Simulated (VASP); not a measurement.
Write the native input for VASP 6.6.1 that does the following.

- Task: single point
- Functional: PBEsol
- Potentials or basis: VASP PAW PBE potentials, release 64 (Ba_sv, Ti_sv, O_h)
- Cutoff: 1340 eV
- k mesh: 4 × 4 × 4
- Occupations: gaussian, width 0.1 eV
- Spin: collinear spin
- Starting moments: [0.0, 1.0, 0.0, 0.0, 0.0] μB
- Dipole correction: no
- Further INCAR settings: ALGO = Normal; EDIFF = 1e-06; NBANDS = 32

The structure of BaTiO3 lies in POSCAR:

```
BaTiO3
1.0
    3.9998000000      0.0000000000      0.0000000000
    0.0000000000      3.9998000000      0.0000000000
    0.0000000000      0.0000000000      4.0180000000
Ba Ti O
1 1 3
Direct
    0.0000000000      0.0000000000      0.0000000000
    0.5000000000      0.5000000000      0.5000000000
    0.5000000000      0.5000000000      0.0000000000
    0.5000000000      0.0000000000      0.5000000000
    0.0000000000      0.5000000000      0.5000000000
```

One way to write it, as run:

INCAR

```
ALGO = Normal ; EDIFF = 1E-6
ENCUT = 1340 ; GGA = PS
GGA_COMPAT = F ; ISIF = 2
ISMEAR = 0 ; ISPIN = 2
LASPH = T ; LCHARG = T
LELF = T ; LMAXMIX = 4
LORBIT = 11 ; LREAL = F
LVHAR = T ; LWAVE = F
MAGMOM = 0 1 0 0 0 ; NBANDS = 32
NELM = 200 ; PREC = Accurate
SIGMA = 0.1
```

KPOINTS

```
k-points
0
Gamma
  4 4 4
```

Potentials or basis: VASP PAW PBE potentials, release 64 (Ba_sv, Ti_sv, O_h).

Run with:

```sh
$ cat potpaw_PBE.64/Ba_sv/POTCAR potpaw_PBE.64/Ti_sv/POTCAR potpaw_PBE.64/O_h/POTCAR > POTCAR
$ mpirun -np 1 vasp_std > vasp.out
```

Results of the run:

- Pressure: -2.9 GPa
- Band gap on the k mesh: 1.67 eV (least direct gap 1.82 eV)
- Net moment: 0.00 μB per cell
- Valence electrons inside the program's atomic spheres: Ba 7.97; Ti 10.19; O 3.35

Caveat: the PAW data sets were made with another functional, which shifts forces and pressure a little; spin-orbit coupling is left out, which moves the levels of the heavy elements.

Wall time 3.1 min on 1 thread of Intel(R) Xeon(R) Platinum 8488C (Sapphire Rapids), on a shared host, peak memory 0.55 GiB.
